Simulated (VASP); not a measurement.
# C (Fd-3m) in VASP: notebook

Runs on C. Level: PBE. Tasks: single point.

All numbers are computed with VASP 6.6.1; they aren't measurements. Logs are shortened: lines on timing, memory, paths and dates and some standing lists are left out, and cuts for length are marked.

### 1 The cell of the first run

It takes space group Fd-3m (No. 227, cubic). The conventional cell has a = 3.607 Å, b = 3.607 Å, c = 3.607 Å, α = 90.00°, β = 90.00°, γ = 90.00°. C (site symmetry -43m) has 4 C at 1.56 Å within 2.1 Å.

### 2 Single point, PBE (5.87 Å³/atom)

Input file INCAR:

```
PREC = Accurate
ENCUT = 600
EDIFF = 1E-6
ISMEAR = 0
SIGMA = 0.02
LREAL = False
LASPH = True
NELM = 120
ALGO = Normal
ISIF = 2
LWAVE = False
LCHARG = False
GGA = PE
NBANDS = 11
GGA_COMPAT = False
```

Input file KPOINTS:

```
Automatic mesh
0
Gamma
  12 12 12
```

Input file POSCAR:

```
C
1.0
    0.0000000000      1.8033929423      1.8033929423
    1.8033929423      0.0000000000      1.8033929423
    1.8033929423      1.8033929423      0.0000000000
C
2
Direct
    0.0000000000      0.0000000000      0.0000000000
    0.2500000000      0.2500000000      0.2500000000
```

Potentials or basis: VASP PAW PBE potentials, release 64 (C).

Run with:

```bash
> cat potpaw_PBE.64/C/POTCAR > POTCAR
> mpirun -np 1 vasp_std > vasp.out
```

OUTCAR:

```text
PREC = Accurate
   ENCUT = 600
   EDIFF = 1E-6
   ISMEAR = 0
   LREAL = False
   LASPH = True
   NELM = 120
   ISIF = 2
   GGA = PE

 ion  position               nearest neighbor table
   1  0.000  0.000  0.000-   2 1.56   2 1.56   2 1.56   2 1.56
   2  0.250  0.250  0.250-   1 1.56   1 1.56   1 1.56   1 1.56

  LATTYP: Found a face centered cubic cell.
 ALAT       =     3.6067858846

  Lattice vectors:

 A1 = (   0.0000000000,   1.8033929423,   1.8033929423)
 A2 = (   1.8033929423,   0.0000000000,   1.8033929423)
 A3 = (   1.8033929423,   1.8033929423,   0.0000000000)

Analysis of symmetry for initial positions (statically):
=====================================================================
 Subroutine PRICEL returns:
 Original cell was already a primitive cell.

 Routine SETGRP: Setting up the symmetry group for a
 face centered cubic supercell.

 Subroutine GETGRP returns: Found 48 space group operations
 (whereof 24 operations were pure point group operations)
 out of a pool of 48 trial point group operations.

The static configuration has the point symmetry T_d .
 The point group associated with its full space group is O_h .

Analysis of symmetry for dynamics (positions and initial velocities):
=====================================================================
 Subroutine PRICEL returns:
 Original cell was already a primitive cell.

 Routine SETGRP: Setting up the symmetry group for a
 face centered cubic supercell.

 Subroutine GETGRP returns: Found 48 space group operations
 (whereof 24 operations were pure point group operations)
 out of a pool of 48 trial point group operations.

The dynamic configuration has the point symmetry T_d .
 The point group associated with its full space group is O_h .

 Subroutine INISYM returns: Found 48 space group operations
 (whereof 24 operations are pure point group operations),
 and found     1 'primitive' translations

----------------------------------------------------------------------------------------

                                     Primitive cell

  volume of cell :      11.7301

  direct lattice vectors                    reciprocal lattice vectors
     0.000000000  1.803392942  1.803392942    -0.277255161  0.277255161  0.277255161
     1.803392942  0.000000000  1.803392942     0.277255161 -0.277255161  0.277255161
     1.803392942  1.803392942  0.000000000     0.277255161  0.277255161 -0.277255161

  length of vectors
     2.550382757  2.550382757  2.550382757     0.480220025  0.480220025  0.480220025

  position of ions in fractional coordinates (direct lattice)
[... 88 lines left out ...]
   TEBEG  =    0.0;   TEEND  =   0.0 temperature during run
   PSTRESS=    0.0 pullay stress
   NELECT =       8.0000    total number of electrons
   NUPDOWN=      -1.0000    fix difference up-down
   EMIN   =  10.00;   EMAX   =-10.00  energy-range for DOS
   EFERMI =   0.00;   METHOD = LEGACY
   ISMEAR =     0;   SIGMA  =   0.02  broadening in eV -4-tet -1-fermi 0-gaus
   EFERMI_NEDOS =   21; number of points for ismear=-14 and -15
   IALGO  =     38    algorithm
   IMIX   =      4    mixing-type and parameters
     AMIX     =   0.40;   BMIX     =  1.00
     AMIX_MAG =   1.60;   BMIX_MAG =  1.00
  volume/ion in A,a.u.               =       5.87        39.58
  Fermi-wavevector in a.u.,A,eV,Ry     =   1.441024  2.723140 28.253169  2.076549
  Thomas-Fermi vector in A             =   2.559702
   LORBIT       =      0    0 simple, 1 ext, 2 COOP (PROOUT), +10 PAW based schemes
   GGA     = PE    functional components
   LHFCALC =     F    Hartree Fock is set to
   AEXX    =    0.0000 exact exchange contribution
   IVDW    =     0    specifies the selected vdW correction
   LEPSILON=     F    determine dielectric tensor
   LRPA    =     F    only Hartree local field effects (RPA)
 non-spin polarized calculation
 Gauss-broadening in eV      SIGMA  =   0.02
  energy-cutoff  :      600.00
  volume of cell :       11.73
 maximum number of plane-waves:       403
   NGX = 11   NGY = 11   NGZ = 11

 number of electron       8.0000000 magnetization

 Free energy of the ion-electron system (eV)
  ---------------------------------------------------
  ext. energy  EPLUGINS =         0.00000000
  ---------------------------------------------------
  free energy    TOTEN  =       -18.17867677 eV

  energy without entropy =      -18.17867677  energy(sigma->0) =      -18.17867677

 E-fermi :   9.3713     XC(G=0): -13.0832

 val. band max:        9.2497018512   @ k =   0.0000   0.0000   0.0000
 cond. band min:      13.3279646850   @ k =   0.3333   0.3333   0.0000
 fundamental gap:      4.0782628338
 Fermi energy:         9.3713227385

 k-point     1 :       0.0000    0.0000    0.0000
  band No.  band energies     occupation
      1     -11.7818      2.00000
      2       9.2497      2.00000
      3       9.2497      2.00000
      4       9.2497      2.00000
      5      14.7481      0.00000
      6      14.7481      0.00000
      7      14.7481      0.00000
      8      21.8216      0.00000
      9      28.1225      0.00000
     10      35.4218      0.00000
     11      35.4218      0.00000
[... 309 lines left out ...]
 k-point    24 :      -0.4167    0.1667    0.0000
  band No.  band energies     occupation
      1      -5.7856      2.00000
      2      -2.9528      2.00000
      3       3.9147      2.00000
      4       5.7763      2.00000
      5      16.6393      0.00000
      6      19.2644      0.00000
      7      20.0287      0.00000
      8      24.2871      0.00000
      9      28.3187      0.00000
     10      33.0679      0.00000
     11      33.1948      0.00000

 [... further k-points ...]

------------------------ aborting loop because EDIFF is reached ----------------------------------------

  FORCE on cell =-STRESS in cart. coord.  units (eV):
  Direction    XX          YY          ZZ          XY          YZ          ZX
  --------------------------------------------------------------------------------------
  -------------------------------------------------------------------------------------
  Total       -0.8880868     -0.8880868     -0.8880868     -0.0000000      0.0000000     -0.0000000
  in kB     -121.3011453   -121.3011453   -121.3011453     -0.0000000      0.0000000     -0.0000000
  external PRESSURE =    -121.3011453 kB  Pullay stress =       0.0000000 kB

 VOLUME and BASIS-vectors are now :
 -----------------------------------------------------------------------------
  energy-cutoff  :      600.00
  volume of cell :       11.73
      direct lattice vectors                 reciprocal lattice vectors
     0.000000000  1.803392942  1.803392942    -0.277255161  0.277255161  0.277255161
     1.803392942  0.000000000  1.803392942     0.277255161 -0.277255161  0.277255161
     1.803392942  1.803392942  0.000000000     0.277255161  0.277255161 -0.277255161

 POSITION                                       TOTAL-FORCE (eV/Angst)
 -----------------------------------------------------------------------------------
      0.00000      0.00000      0.00000         0.000000      0.000000      0.000000
      0.90170      0.90170      0.90170        -0.000000     -0.000000     -0.000000
 -----------------------------------------------------------------------------------
    total drift:                                0.000000      0.000000      0.000000

  FREE ENERGIE OF THE ION-ELECTRON SYSTEM (eV)
  ---------------------------------------------------
  free  energy   TOTEN  =       -18.1786767734 eV

  energy  without entropy=      -18.1786767734  energy(sigma->0) =      -18.17867677
```

OSZICAR:

```text
N       E                     dE             d eps       ncg     rms          rms(c)
DAV:   1     0.277527450982E+01    0.27753E+01   -0.52580E+03  1603   0.802E+02
DAV:   2    -0.183073473846E+02   -0.21083E+02   -0.20447E+02  2187   0.132E+02
DAV:   3    -0.187525492798E+02   -0.44520E+00   -0.44411E+00  1842   0.151E+01
DAV:   4    -0.187533308911E+02   -0.78161E-03   -0.78159E-03  1701   0.798E-01
DAV:   5    -0.187533318842E+02   -0.99309E-06   -0.99305E-06  1787   0.275E-02    0.529E+00
DAV:   6    -0.183221443755E+02    0.43119E+00   -0.22485E-01  1635   0.332E+00    0.315E+00
DAV:   7    -0.181768841569E+02    0.14526E+00   -0.27887E-01  1683   0.374E+00    0.697E-01
DAV:   8    -0.181786128811E+02   -0.17287E-02   -0.81345E-03  1647   0.668E-01    0.424E-02
DAV:   9    -0.181786558343E+02   -0.42953E-04   -0.61836E-05  1879   0.635E-02    0.236E-02
DAV:  10    -0.181786767382E+02   -0.20904E-04   -0.16124E-05  1668   0.349E-02    0.510E-03
DAV:  11    -0.181786767734E+02   -0.35214E-07   -0.25216E-07  1408   0.457E-03
   1 F= -.18178677E+02 E0= -.18178677E+02  d E =-.170629E-20
```

stdout:

```text
POSCAR found type information on POSCAR C
 POSCAR found :  1 types and       2 ions
 scaLAPACK will be used
 LDA part: xc-table for (Slater+PW92), standard interpolation
 POSCAR, INCAR and KPOINTS ok, starting setup
 FFT: planning ... GRIDC
 FFT: planning ... GRID_SOFT
 FFT: planning ... GRID
 WAVECAR not read
 entering main loop
```

It took 11 s on 1 thread of Intel Xeon 8481C, shared host; peak memory 0.12 GiB.

Results:

| Property | Result |
| --- | --- |
| Free energy | -18.1787 eV |
| Pressure | -12.1 GPa |
| Band gap on the k mesh | 4.08 eV (least direct gap 5.50 eV) |

Caveat: the cell stands under tension.

### 3 Single point, PBE (5.18 Å³/atom)

This run uses another cell than the first one, of 5.18 Å³/atom.

Input file INCAR:

```
ALGO     = Normal         # electronic algorithm
EDIFF    = 1E-6           # SCF threshold, eV
ENCUT    = 600            # plane-wave cutoff, eV
GGA      = PE             # functional
GGA_COMPAT= False        
ISIF     = 2              # what is computed and relaxed
ISMEAR   = 0              # smearing method
LASPH    = True           # aspherical terms in the spheres
LCHARG   = True           # write CHGCAR
LELF     = True           # ELF
LREAL    = False          # projectors in reciprocal space
LVHAR    = True         
LWAVE    = False          # write WAVECAR
NBANDS   = 11             # bands
NELM     = 120            # most SCF steps
PREC     = Accurate       # precision mode
SIGMA    = 0.02           # smearing width, eV
```

Input file KPOINTS:

```
k-points
0
Gamma
  12 12 12
```

Input file POSCAR:

```
C
1.0
    0.0000000000      1.7304474753      1.7304474753
    1.7304474753      0.0000000000      1.7304474753
    1.7304474753      1.7304474753      0.0000000000
C
2
Direct
    0.0000000000      0.0000000000      0.0000000000
    0.2500000000      0.2500000000      0.2500000000
```

Potentials or basis: VASP PAW PBE potentials, release 64 (C).

Run with:

```bash
> cat potpaw_PBE.64/C/POTCAR > POTCAR
> mpirun -np 1 vasp_std > vasp.out
```

It took 10 s on 1 thread of Intel Xeon 8481C, shared host; peak memory 0.12 GiB.

Results (log left out):

* Free energy: -18.0399 eV
* Pressure: 48.9 GPa
* Band gap on the k mesh: 4.36 eV (least direct gap 5.84 eV)

Levels at points of the mesh, in eV from the valence-band top:
```
           k point  band 1  band 2  band 3  band 4  band 5  band 6  band 7  band 8  band 9
(0.00, 0.00, 0.00)  -22.73    0.00    0.00    0.00    5.84    5.84    5.84   15.46   20.50
(0.50, 0.00, 0.00)  -16.42  -14.42   -3.04   -3.04    8.84    8.84   10.11   16.51   23.25
(0.50, 0.50, 0.00)  -13.43  -13.43   -6.87   -6.87    4.94    4.94   18.23   18.23   24.99
```

Caveat: the cell stands under pressure.

### 4 Single point, PBE (6.21 Å³/atom)

This run uses another cell than the first one, of 6.21 Å³/atom.

Input file INCAR:

```
PREC     = Accurate       # precision mode
ENCUT    = 600            # plane-wave cutoff, eV
EDIFF    = 1E-6           # SCF threshold, eV
ISMEAR   = 0              # smearing method
SIGMA    = 0.02           # smearing width, eV
LREAL    = False          # projectors in reciprocal space
LASPH    = True           # aspherical terms in the spheres
NELM     = 120            # most SCF steps
ALGO     = Normal         # electronic algorithm
ISIF     = 2              # what is computed and relaxed
LWAVE    = False          # write WAVECAR
LCHARG   = True           # write CHGCAR
GGA      = PE             # functional
LELF     = True           # ELF
LVHAR    = True         
NBANDS   = 11             # bands
GGA_COMPAT= False
```

Input file KPOINTS:

```
regular mesh
0
Gamma
  12 12 12
```

Input file POSCAR:

```
C
1.0
    0.0000000000      1.8377515178      1.8377515178
    1.8377515178      0.0000000000      1.8377515178
    1.8377515178      1.8377515178      0.0000000000
C
2
Direct
    0.0000000000      0.0000000000      0.0000000000
    0.2500000000      0.2500000000      0.2500000000
```

Run with:

```bash
> cat potpaw_PBE.64/C/POTCAR > POTCAR
> mpirun -np 1 vasp_std > vasp.out
```

Wall time 6.7 s (1 thread of Intel Xeon 8481C, shared host); peak memory 0.13 GiB.

Results (log left out):

| Quantity | Value |
| --- | --- |
| Free energy | -18.0852 eV |
| Pressure | -31.9 GPa |
| Band gap on the k mesh | 3.95 eV (least direct gap 5.34 eV) |

Levels at points of the mesh, in eV from the valence-band top:
```
           k point  band 1  band 2  band 3  band 4  band 5  band 6  band 7  band 8
(0.00, 0.00, 0.00)  -20.30    0.00    0.00    0.00    5.34    5.34    5.34   11.33
(0.50, 0.00, 0.00)  -15.03  -12.41   -2.57   -2.57    7.66    8.08    8.08   14.84
(0.50, 0.50, 0.00)  -12.15  -12.15   -5.77   -5.77    4.57    4.57   15.48   15.48
```

Caveat: the cell stands under tension. A k mesh can miss the band edges.

### 5 Summary

| cell | gap on the mesh (eV) | pressure (GPa) |
| --- | --- | --- |
| a = 2.550 Å, angles 60.0°, 2 atoms | 4.08 | -12.1 |
| a = 2.447 Å, angles 60.0°, 2 atoms | 4.36 | 48.9 |
| a = 2.599 Å, angles 60.0°, 2 atoms | 3.95 | -31.9 |

Alike in all rows: task single point; level PBE; potentials or basis VASP PAW PBE potentials, release 64 (C); no spin polarisation; k mesh 12 × 12 × 12; cutoff (eV) 600; smearing gaussian 0.02 eV.

Caveats: the cell stands under tension (at least some runs); the cell stands under pressure (at least some runs).

Total energies depend on the potentials used, so only differences within one code and one set of settings carry meaning.
